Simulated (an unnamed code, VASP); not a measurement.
## One calculation of BN, two programs

INCAR

```
SYSTEM = BN
PREC = Accurate ; ENCUT = 520
EDIFF = 1E-6 ; ISMEAR = 0
SIGMA = 0.05 ; LREAL = .FALSE.
LASPH = .TRUE. ; NELM = 80
ALGO = Normal ; ISIF = 2
LWAVE = .FALSE. ; LCHARG = .FALSE.
GGA = CA ; NBANDS = 16
```

Contents of KPOINTS:

```
regular mesh
0
G
  12 12 4
  0 0 0
```

Contents of POSCAR:

```
BN
1.0
    2.4038308572      0.0000000000      0.0000000000
   -1.2019154286      2.0817785888      0.0000000000
    0.0000000000      0.0000000000      6.1252014073
B N
2 2
Direct
    0.3333333333      0.6666666667      0.2500000000
    0.6666666667      0.3333333333      0.7500000000
    0.3333333333      0.6666666667      0.7500000000
    0.6666666667      0.3333333333      0.2500000000
```

Input for the unnamed code:

```yaml
crystal:
  lattice:
    - [2.4038308572, 0.0, 0.0]
    - [-1.2019154286, 2.0817785888, 0.0]
    - [0.0, 0.0, 6.1252014073]
  atoms:
    - { symbol: B, position: [0.3333333333, 0.6666666667, 0.25] }
    - { symbol: B, position: [0.6666666667, 0.3333333333, 0.75] }
    - { symbol: "N", position: [0.3333333333, 0.6666666667, 0.75] }
    - { symbol: "N", position: [0.6666666667, 0.3333333333, 0.25] }
basis:
  ecutwfc: 520.0
kpoints:
  mp_grid: { grid: [12, 12, 4] }
hamiltonian:
  xc: lda
  pseudopotentials: { kind: paw, paw: { folder: soft_1 } }
scf:
  occupations: { method: gaussian, width: 0.05 }
output:
  forces: true
  stress: true
  eigenvalues: true
```

Alike in both runs: task single point; functional LDA; k mesh 12 × 12 × 4; occupations gaussian, width 0.05 eV; no spin polarisation.

```csv
,VASP,unnamed code
version,VASP 6.6.1,unnamed code
potentials or method,"VASP PAW LDA potentials, release 64 (B, N), cutoff 520 eV","scalar-relativistic, plane waves, PAW"
valence electrons in the cell,16,16
```

|  | VASP | unnamed code | unnamed code less VASP |
| --- | --- | --- | --- |
| gap on the k mesh at the Fermi level (eV) | 4.08 | 4.09 | +0.015 |
| least direct gap on the mesh (eV) | 4.50 | 4.52 | +0.014 |

LDA's correlation is that of Perdew and Zunger in VASP and of Perdew and Wang (1992) in the unnamed code.

How long it took:

- unnamed code: 1.2 s of wall time on 1 thread of an Intel Xeon 6975P-C (Granite Rapids), started by `dft run input.yaml --threads 1 --pin off --max-ram 2048MiB --backend cpu --events-out ev --progress --plain --runs-dir out`.

Each run was timed once on a shared host, so it is rough. A time includes anything else that the run computed. The unnamed code was a development build. These times show the scale of the cost.
